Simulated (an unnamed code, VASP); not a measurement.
Two plane-wave programs on TiO2

```
Ti O
1.0
    -3.79922    0.00000    0.00000
     0.00000   -3.79922    0.00000
     0.00000   -0.37992    9.69690
Ti O
4 8
Direct
  0.00000 0.93750 0.62500
  0.50000 0.48750 0.12500
  0.50000 0.96250 0.37500
  0.00000 0.41250 0.87500
  0.00000 0.91685 0.83151
  0.50000 0.46685 0.33151
  0.50000 0.94185 0.58151
  0.00000 0.49185 0.08151
  0.50000 0.98315 0.16849
  0.00000 0.43315 0.66849
  0.00000 0.95815 0.41849
  0.50000 0.40815 0.91849
```

Alike in both runs: task single point; functional PBE; k mesh 7 × 7 × 3; occupations gaussian, width 0.05 eV; no spin polarisation.

|  | VASP | unnamed code |
| --- | --- | --- |
| version | VASP 6.6.1 | unnamed code |
| potentials or method | VASP PAW PBE potentials, release 64 (Ti_sv, O) | scalar-relativistic, plane waves, PAW |
| plane-wave cutoff (eV) | 520 | 420 |
| valence electrons in the cell | 96 | 96 |

The unnamed code gave:

- gap on the k mesh at the Fermi level (eV): 2.11
- least direct gap on the mesh (eV): 2.25
- pressure (GPa): -0.7
- traceless stress, the component that is largest in VASP (GPa): 1.71
- rms of the force components (eV/Å): 0.091

Problem. Which values does VASP return?

Solution. gap on the k mesh at the Fermi level (eV): 2.09; least direct gap on the mesh (eV): 2.23; pressure (GPa): 0.0; traceless stress, the component that is largest in VASP (GPa): 1.68; rms of the force components (eV/Å): 0.088.

Atom by atom the forces differ by 0.008 eV/Å (rms over components). The functional is the same, so the differences come from potentials, cutoffs and numerics.

How long it took:

- unnamed code: 15 s of wall time on 2 threads of an Arm Neoverse V2, started by `dft run input.yaml --threads 2 --pin off --max-ram 5120MiB --backend cpu --events-out ev --progress --plain --runs-dir out`.

Each time is that of a single run on a host shared with other jobs, which can slow it. A run may also have computed things that aren't shown. The unnamed code was a development build.
